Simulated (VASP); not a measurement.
# Ru (I4/mmm) in VASP: single point with PBEsol

Aim: the single point of Ru with PBEsol.

All numbers are computed with VASP 6.6.1; they aren't measurements. Logs are shortened: lines on timing, memory, paths and dates and some standing lists are left out, and cuts for length are marked.

### 1 The cell of the first run

The structure is tetragonal, space group I4/mmm (No. 139). The conventional cell has a = 2.707 Å, b = 2.707 Å, c = 8.128 Å, α = 90.00°, β = 90.00°, γ = 90.00°. Within 3.2 Å of Ru (site symmetry 4mm) lie 9 Ru at 2.42 to 2.71 Å.

### 2 Single point, PBEsol

Contents of INCAR:

```
ALGO = Normal
EDIFF = 1E-6
ENCUT = 500
GGA = PS
GGA_COMPAT = False
ISIF = 2
ISMEAR = 0
LASPH = True
LCHARG = False
LREAL = False
LWAVE = False
NBANDS = 21
NELM = 120
PREC = Accurate
SIGMA = 0.1
```

Contents of KPOINTS:

```
k-points
0
Gamma
  28 28 28
```

Contents of POSCAR:

```
Ru
1.0
   -1.3533411761      1.3533411761      4.0638739451
    1.3533411761     -1.3533411761      4.0638739451
    1.3533411761      1.3533411761     -4.0638739451
Ru
2
Direct
    0.8509281895      0.8509281895      0.0000000000
    0.1490718105      0.1490718105      0.0000000000
```

Potentials or basis: VASP PAW PBE potentials, release 64 (Ru_pv).

Command:

```console
$ cat potpaw_PBE.64/Ru_pv/POTCAR > POTCAR
$ mpirun -np 1 vasp_std > vasp.out
```

OUTCAR:

```text
EDIFF = 1E-6
   ENCUT = 500
   GGA = PS
   ISIF = 2
   ISMEAR = 0
   LASPH = True
   LREAL = False
   NELM = 120
   PREC = Accurate

 ion  position               nearest neighbor table
   1  0.851  0.851  0.000-   2 2.42   2 2.52   2 2.52   2 2.52   2 2.52
   2  0.149  0.149  0.000-   1 2.42   1 2.52   1 2.52   1 2.52   1 2.52

  LATTYP: Found a body centered tetragonal cell.
 ALAT       =     2.7066823522
 C/A-ratio  =     3.0028451191

  Lattice vectors:

 A1 = (  -1.3533411761,   1.3533411761,   4.0638739451)
 A2 = (   1.3533411761,  -1.3533411761,   4.0638739451)
 A3 = (   1.3533411761,   1.3533411761,  -4.0638739451)

Analysis of symmetry for initial positions (statically):
=====================================================================
 Subroutine PRICEL returns:
 Original cell was already a primitive cell.

 Routine SETGRP: Setting up the symmetry group for a
 body centered tetragonal supercell.

 Subroutine GETGRP returns: Found 16 space group operations
 (whereof 16 operations were pure point group operations)
 out of a pool of 16 trial point group operations.

The static configuration has the point symmetry D_4h.

Analysis of symmetry for dynamics (positions and initial velocities):
=====================================================================
 Subroutine PRICEL returns:
 Original cell was already a primitive cell.

 Routine SETGRP: Setting up the symmetry group for a
 body centered tetragonal supercell.

 Subroutine GETGRP returns: Found 16 space group operations
 (whereof 16 operations were pure point group operations)
 out of a pool of 16 trial point group operations.

The dynamic configuration has the point symmetry D_4h.

 Subroutine INISYM returns: Found 16 space group operations
 (whereof 16 operations are pure point group operations),
 and found     1 'primitive' translations

----------------------------------------------------------------------------------------

                                     Primitive cell

  volume of cell :      29.7725

  direct lattice vectors                    reciprocal lattice vectors
    -1.353341176  1.353341176  4.063873945     0.000000000  0.369455987  0.123035312
     1.353341176 -1.353341176  4.063873945     0.369455987  0.000000000  0.123035312
     1.353341176  1.353341176 -4.063873945     0.369455987  0.369455987  0.000000000

  length of vectors
     4.492008028  4.492008028  4.492008028     0.389403922  0.389403922  0.522489668

  position of ions in fractional coordinates (direct lattice)
     0.850928190  0.850928190  0.000000000
     0.149071810  0.149071810  0.000000000

  ion indices of the primitive-cell ions
   primitive index   ion index
                 1           1
                 2           2

----------------------------------------------------------------------------------------

 KPOINTS: k-points

Automatic generation of k-mesh.
 Grid dimensions read from file:
 generate k-points for:   28   28   28

 Generating k-lattice:

  Cartesian coordinates                     Fractional coordinates (reciprocal lattice)
     0.000000000  0.013194857  0.004394118     0.035714286 -0.000000000  0.000000000
     0.013194857  0.000000000  0.004394118    -0.000000000  0.035714286  0.000000000
     0.013194857  0.013194857  0.000000000     0.000000000  0.000000000  0.035714286

  Length of vectors
     0.013907283  0.013907283  0.018660345

  Shift w.r.t. Gamma in fractional coordinates (k-lattice)
     0.000000000  0.000000000  0.000000000

 Subroutine IBZKPT returns following result:
 ===========================================

 Found   1639 irreducible k-points:

 Following reciprocal coordinates:
            Coordinates               Weight
  0.000000  0.000000  0.000000      1.000000
  0.035714  0.000000 -0.000000      8.000000
  0.071429  0.000000 -0.000000      8.000000
  0.107143  0.000000 -0.000000      8.000000
  0.142857  0.000000 -0.000000      8.000000
  0.178571  0.000000 -0.000000      8.000000
[... 16 lines left out ...]
  0.285714  0.035714 -0.000000     16.000000
  0.321429  0.035714 -0.000000     16.000000
 [... further k-points ...]
   k-points           NKPTS =   1639   k-points in BZ     NKDIM =   1639   number of bands    NBANDS=     21
   number of dos      NEDOS =    301   number of ions     NIONS =      2
   total plane-waves  NPLWV =  46656
   dimension x,y,z NGX =    36 NGY =   36 NGZ =   36
   dimension x,y,z NGXF=    72 NGYF=   72 NGZF=   72
   ions per type =               2
   NGX,Y,Z   is equivalent  to a cutoff of  13.32, 13.32, 13.32 a.u.
   NGXF,Y,Z  is equivalent  to a cutoff of  26.65, 26.65, 26.65 a.u.
 SYSTEM =  unknown system
   PREC   = accura    normal or accurate (medium, high low for compatibility)
   ISTART =      0    job   : 0-new  1-cont  2-samecut
   ICHARG =      2    charge: 1-file 2-atom 10-const
   ISPIN  =      1    spin polarized calculation?
   LNONCOLLINEAR =      F non collinear calculations
   LSORBIT =      F    spin-orbit coupling
   LASPH  =      T    aspherical Exc in radial PAW
   ENCUT  =  500.0 eV  36.75 Ry    6.06 a.u.   8.19  8.19  8.19*2*pi/ulx,y,z
   NELM   =    120;   NELMIN=  2; NELMDL= -5     # of ELM steps
   EDIFF  = 0.1E-05   stopping-criterion for ELM
   LREAL  =      F    real-space projection
   EDIFFG = 0.1E-04   stopping-criterion for IOM
   NSW    =      0    number of steps for IOM
   IBRION =     -1    ionic relax: 0-MD 1-quasi-New 2-CG
   NFREE  =      0    steps in history (QN), initial steepest desc. (CG)
   ISIF   =      2    stress and relaxation
   ISYM   =      2    0-nonsym 1-usesym 2-fastsym
   POTIM  = 0.5000    time-step for ionic-motion
   TEBEG  =    0.0;   TEEND  =   0.0 temperature during run
   PSTRESS=    0.0 pullay stress
   NELECT =      28.0000    total number of electrons
   NUPDOWN=      -1.0000    fix difference up-down
   EMIN   =  10.00;   EMAX   =-10.00  energy-range for DOS
   EFERMI =   0.00;   METHOD = LEGACY
   ISMEAR =     0;   SIGMA  =   0.10  broadening in eV -4-tet -1-fermi 0-gaus
   EFERMI_NEDOS =   21; number of points for ismear=-14 and -15
   IALGO  =     38    algorithm
   IMIX   =      4    mixing-type and parameters
     AMIX     =   0.40;   BMIX     =  1.00
     AMIX_MAG =   1.60;   BMIX_MAG =  1.00
  volume/ion in A,a.u.               =      14.89       100.46
  Fermi-wavevector in a.u.,A,eV,Ry     =   1.603944  3.031015 35.002848  2.572637
  Thomas-Fermi vector in A             =   2.700527
   LORBIT       =      0    0 simple, 1 ext, 2 COOP (PROOUT), +10 PAW based schemes
   GGA     = PS    functional components
   LHFCALC =     F    Hartree Fock is set to
   AEXX    =    0.0000 exact exchange contribution
   IVDW    =     0    specifies the selected vdW correction
   LEPSILON=     F    determine dielectric tensor
   LRPA    =     F    only Hartree local field effects (RPA)
 non-spin polarized calculation
 Gauss-broadening in eV      SIGMA  =   0.10
  energy-cutoff  :      500.00
  volume of cell :       29.77
 maximum number of plane-waves:       770
 NGX is ok and might be reduce to    36

 number of electron      28.0000001 magnetization

 Free energy of the ion-electron system (eV)
  ---------------------------------------------------
  ext. energy  EPLUGINS =         0.00000000
  ---------------------------------------------------
  free energy    TOTEN  =       -19.40265083 eV

  energy without entropy =      -19.39774075  energy(sigma->0) =      -19.40019579

 E-fermi :  11.0851     XC(G=0): -13.5590

 val. band max:       11.0849455577   @ k =   0.2857   0.2143  -0.0000
 cond. band min:      11.0868308672   @ k =  -0.1786  -0.3929   0.1071
 fundamental gap:      0.0018853095
 Fermi energy:        11.0850844162

 k-point     1 :       0.0000    0.0000    0.0000
  band No.  band energies     occupation
      1     -32.5610      2.00000
      2     -31.6235      2.00000
      3     -31.6235      2.00000
      4     -31.2753      2.00000
      5     -31.2753      2.00000
      6     -31.1534      2.00000
[... 13 lines left out ...]
     20      21.6075      0.00000
     21      21.6615      0.00000

 k-point     2 :       0.0357    0.0000   -0.0000
  band No.  band energies     occupation
      1     -32.5584      2.00000
      2     -31.6328      2.00000
      3     -31.6219      2.00000
      4     -31.2819      2.00000
      5     -31.2758      2.00000
      6     -31.1524      2.00000
[... 13 lines left out ...]
     20      21.6075      0.00000
     21      21.6671      0.00000

 k-point     3 :       0.0714    0.0000   -0.0000
  band No.  band energies     occupation
      1     -32.5510      2.00000
      2     -31.6596      2.00000
      3     -31.6172      2.00000
      4     -31.3010      2.00000
      5     -31.2772      2.00000
      6     -31.1500      2.00000
[... 13 lines left out ...]
     20      21.6075      0.00000
     21      21.6910      0.00000

 k-point     4 :       0.1071    0.0000   -0.0000
  band No.  band energies     occupation
      1     -32.5391      2.00000
      2     -31.7011      2.00000
      3     -31.6094      2.00000
      4     -31.3315      2.00000
      5     -31.2796      2.00000
      6     -31.1477      2.00000
[... 13 lines left out ...]
     20      21.6074      0.00000
     21      21.7659      0.00000

 k-point     5 :       0.1429    0.0000   -0.0000
  band No.  band energies     occupation
      1     -32.5238      2.00000
      2     -31.7537      2.00000
      3     -31.5988      2.00000
      4     -31.3709      2.00000
      5     -31.2830      2.00000
      6     -31.1475      2.00000
[... 13 lines left out ...]
     20      21.6073      0.00000
     21      21.9316      0.00000
[... 382 lines left out ...]
     20      21.6066      0.00000
     21      22.4464      0.00000

 k-point    22 :       0.2500    0.0357   -0.0000
  band No.  band energies     occupation
      1     -32.4565      2.00000
      2     -31.9457      2.00000
      3     -31.5672      2.00000
      4     -31.5068      2.00000
      5     -31.3021      2.00000
      6     -31.1788      2.00000
[... 13 lines left out ...]
     20      21.6045      0.00000
     21      21.8552      0.00000

 k-point    23 :       0.2857    0.0357   -0.0000
  band No.  band energies     occupation
      1     -32.4413      2.00000
      2     -32.0089      2.00000
      3     -31.5626      2.00000
      4     -31.5341      2.00000
      5     -31.3104      2.00000
      6     -31.1941      2.00000
[... 13 lines left out ...]
     20      21.6039      0.00000
     21      21.6076      0.00000

 k-point    24 :       0.3214    0.0357   -0.0000
  band No.  band energies     occupation
      1     -32.4304      2.00000
      2     -32.0669      2.00000
      3     -31.5887      2.00000
      4     -31.5222      2.00000
      5     -31.3201      2.00000
      6     -31.2115      2.00000
[... 13 lines left out ...]
     20      21.6041      0.00000
     21      21.6070      0.00000

 [... further k-points ...]

------------------------ aborting loop because EDIFF is reached ----------------------------------------

  FORCE on cell =-STRESS in cart. coord.  units (eV):
  Direction    XX          YY          ZZ          XY          YZ          ZX
  --------------------------------------------------------------------------------------
  -------------------------------------------------------------------------------------
  Total        0.0135160      0.0135160      0.0498307      0.0000000      0.0000000      0.0000000
  in kB        0.7273513      0.7273513      2.6815907      0.0000000      0.0000000      0.0000000
  external PRESSURE =       1.3787644 kB  Pullay stress =       0.0000000 kB

 VOLUME and BASIS-vectors are now :
 -----------------------------------------------------------------------------
  energy-cutoff  :      500.00
  volume of cell :       29.77
      direct lattice vectors                 reciprocal lattice vectors
    -1.353341176  1.353341176  4.063873945     0.000000000  0.369455987  0.123035312
     1.353341176 -1.353341176  4.063873945     0.369455987  0.000000000  0.123035312
     1.353341176  1.353341176 -4.063873945     0.369455987  0.369455987  0.000000000

 POSITION                                       TOTAL-FORCE (eV/Angst)
 -----------------------------------------------------------------------------------
      0.00000      0.00000      6.91613         0.000000      0.000000      0.015898
      0.00000      0.00000      1.21162        -0.000000     -0.000000     -0.015898
 -----------------------------------------------------------------------------------
    total drift:                               -0.000000      0.000000     -0.000000

  FREE ENERGIE OF THE ION-ELECTRON SYSTEM (eV)
  ---------------------------------------------------
  free  energy   TOTEN  =       -19.4026508335 eV

  energy  without entropy=      -19.3977407486  energy(sigma->0) =      -19.40019579
```

Wall time 49 min (1 thread of AMD EPYC 9755, shared host); peak memory 0.78 GiB.

Results:

```
Free energy            : -19.4027 eV
Pressure               : 0.1 GPa
Largest force          : 0.016 eV/Å
Band gap on the k mesh : zero (bands 14 and 15 overlap by 3.48 eV)
```

Forces on the atoms (eV/Å):
```
Ru   0.000  0.000  0.016
Ru   0.000  0.000 -0.016
```

Levels at points of the mesh, in eV from the Fermi level:
| k point | band 11 | band 12 | band 13 | band 14 | band 15 | band 16 | band 17 | band 18 |
| --- | --- | --- | --- | --- | --- | --- | --- | --- |
| (0.00, 0.00, 0.00) | -2.48 | -1.39 | -1.39 | -0.35 | -0.01 | -0.01 | 1.73 | 3.46 |
| (0.50, 0.00, 0.00) | -2.63 | -2.35 | -1.10 | -0.46 | 0.76 | 1.73 | 3.30 | 4.20 |
| (0.50, 0.50, 0.00) | -2.22 | -1.43 | 1.52 | 2.06 | 2.21 | 2.34 | 3.89 | 8.31 |
| (0.50, 0.50, 0.50) | -2.71 | -2.71 | -2.45 | -0.17 | 1.50 | 1.84 | 2.09 | 2.09 |

Caveat: the PAW data sets were made with another functional, which shifts forces and pressure a little.
